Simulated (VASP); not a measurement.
**NaI4: relaxation of cell and atoms with PBE+D3(BJ)**

NaI4:

```
Na I
1.0
     4.40454    0.00000    0.00000
     0.00000    4.40454    0.00000
     0.00000    0.00000    7.50632
Na I
1 4
Direct
  0.50000 0.50000 0.00000
  0.00000 0.50000 0.76578
  0.50000 0.00000 0.76578
  0.00000 0.50000 0.23422
  0.50000 0.00000 0.23422
```

* Program: VASP 6.6.1
* Task: relaxation of cell and atoms
* Functional: PBE
* Dispersion: D3(BJ)
* Potentials or basis: VASP PAW PBE potentials, release 64 (Na_pv, I)
* Cutoff: 600 eV
* k mesh: 4 × 4 × 2
* Occupations: gaussian, width 0.1 eV
* Spin: no spin polarisation
* Dipole correction: no
* Further INCAR settings: ALGO = Normal; EDIFF = 1e-06; IBRION = 2; EDIFFG = -0.04; NSW = 90; ISIF = 3

```yaml
Relaxed_volume: 40.07 Å³/atom
Relaxed_cell: a = 4.789 Å, b = 4.789 Å, c = 8.735 Å, α = 90.00°, β = 90.00°, γ = 90.00°
Space_group_after_relaxing_to_0.1_Å: P4/mmm (No. 123)
Energy_gained_by_relaxing: 432.8 meV/atom
Ionic_steps: 14
Pressure_after_relaxing: -0.1 GPa
Largest_force_after_relaxing: 0.007 eV/Å
Band_gap_on_the_k_mesh: zero (an odd number of electrons rules out a gap without spin polarisation)
Dispersion_energy_per_atom: -0.266 eV
```

Forces on the atoms (eV/Å):
```
Na   0.000  0.000  0.000
I    0.000  0.000  0.007
I    0.000  0.000  0.007
I    0.000  0.000 -0.007
I    0.000  0.000 -0.007
```

Step by step:
```tsv
step	energy change (eV)	largest force (eV/Å)	pressure (GPa)	volume (Å³)
1	0.0000	1.5314	15.03	145.62
2	-1.9194	0.1987	-1.21	211.11
3	-1.9701	0.3460	0.11	196.42
4	-1.9714	0.3249	-0.08	198.19
5	-2.0709	0.2361	-0.05	199.26
6	-2.1447	0.0804	0.38	201.01
7	-2.1463	0.0963	0.30	200.84
8	-2.1514	0.0676	-0.05	203.93
9	-2.1514	0.0632	-0.11	204.45
10	-2.1532	0.0575	-0.10	204.09
11	-2.1575	0.0403	-0.06	203.02
12	-2.1617	0.0036	0.02	200.90
13	-2.1637	0.0020	-0.06	200.61
14	-2.1642	0.0074	-0.13	200.33
```

Final structure:
```xyz
5
Lattice="4.7891 0.0000 0.0000 0.0000 4.7891 0.0000 0.0000 0.0000 8.7345" Properties=species:S:1:pos:R:3 pbc="T T T"
Na    2.3945    2.3945    0.0000
I     4.7891    2.3945    6.4784
I     2.3945    0.0000    6.4784
I     0.0000    2.3945    2.2562
I     2.3945    0.0000    2.2562
```

Levels at points of the mesh, in eV from the Fermi level:
```tsv
k point	band 13	band 14	band 15	band 16	band 17	band 18	band 19	band 20	band 21
(0.00, 0.00, 0.00)	-2.17	-1.46	-0.38	0.30	0.30	0.41	0.41	3.35	3.80
(0.50, 0.00, 0.00)	-2.14	-2.10	-2.06	-1.97	-1.94	-1.34	-1.33	4.72	5.06
(0.50, 0.50, 0.00)	-2.49	-1.24	-1.24	1.02	1.10	1.13	1.19	3.38	3.94
(0.00, 0.00, 0.50)	-3.02	-0.99	-0.93	0.34	0.34	0.36	0.36	3.89	4.04
(0.50, 0.00, 0.50)	-2.13	-2.10	-2.04	-2.03	-2.01	-1.99	-1.97	5.27	5.77
(0.50, 0.50, 0.50)	-1.96	-1.91	-1.91	1.07	1.07	1.14	1.15	4.00	4.68
```

Wall time 10 min on 1 thread of Intel Xeon 8259CL (shared host), peak memory 0.3 GiB.

Caveat: the k points lie up to 0.36 Å⁻¹ apart in the final cell, too coarse for converged energies and pressures of a metal; the volume moved by over 15 % at a fixed basis, so the end points are rough; spin-orbit coupling is left out, which moves the levels of the heavy elements; an odd number of electrons without spin polarisation forces a metal; a magnetic or distorted state may lie lower.
